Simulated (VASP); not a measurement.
A run of VASP 6.6.1 is set up as follows.

Contents of POSCAR:

```
SiC
1.0
    4.3562899640      0.0000000000      0.0000000000
    0.0000000000     -4.3562899640      0.0000000000
    0.0000000000      0.0000000000     -4.3562899640
Si C
4 4
Direct
    0.0053013025      0.0053013025      0.0053013025
    0.5000000000      0.5000000000      0.0000000000
    0.5000000000      0.0000000000      0.5000000000
    0.0000000000      0.5000000000      0.5000000000
    0.7500000000      0.7500000000      0.7500000000
    0.2500000000      0.2500000000      0.7500000000
    0.2500000000      0.7500000000      0.2500000000
    0.7500000000      0.2500000000      0.2500000000
```

INCAR.step1

```
SYSTEM = SiC
PREC = Accurate
ENCUT = 520
ISMEAR = 0
SIGMA = 0.05
LREAL = .False.
LASPH = .True.
NELM = 100
NBANDS = 26
GGA = PE
ALGO = Normal
EDIFF = 1E-4
LWAVE = .True.
LCHARG = .False.
```

File INCAR.step2:

```
SYSTEM = SiC
PREC = Accurate
ENCUT = 520
EDIFF = 1E-6
ISMEAR = 0
SIGMA = 0.05
LREAL = .False.
LASPH = .True.
NELM = 100
ALGO = Normal
ISIF = 2
LWAVE = .False.
LCHARG = .True.
METAGGA = R2SCAN
LMIXTAU = .True.
LELF = .True.
LVHAR = .True.
NBANDS = 26
ISTART = 1
```

Contents of KPOINTS:

```
Automatic mesh
0
Gamma
  6 6 6
  0 0 0
```

Potentials or basis: VASP PAW PBE potentials, release 64 (Si, C).

Launch:

```bash
$ cat potpaw_PBE.64/Si/POTCAR potpaw_PBE.64/C/POTCAR > POTCAR
$ cp INCAR.step1 INCAR
$ mpirun -np 1 vasp_std > vasp.out
$ cp INCAR.step2 INCAR
$ mpirun -np 1 vasp_std > vasp.out
```

Q: What does it give for the band gap on the k mesh?

A: 1.53 eV.

Q: Predict the pressure.

A: -0.1 GPa.

Q: Predict the largest force.

A: 1.001 eV/Å.

Stress tensor (GPa, compression positive):
```
-0.13  0.30  0.30
 0.30 -0.13 -0.30
 0.30 -0.30 -0.13
```

Caveat: the cell differs from its parent crystal (atom 1 (Si) moved -0.040 Å towards its neighbour atom 5 (C) at 1.886 Å); the PAW data sets were made with another functional, which shifts forces and pressure a little. A k mesh can miss the band edges.

Time and hardware: the r2SCAN single point behind this (8 atoms in its input) took 60 s of wall time on one MPI rank of Intel Xeon 6975P-C (Granite Rapids). The host was shared with other jobs, which can slow a run.
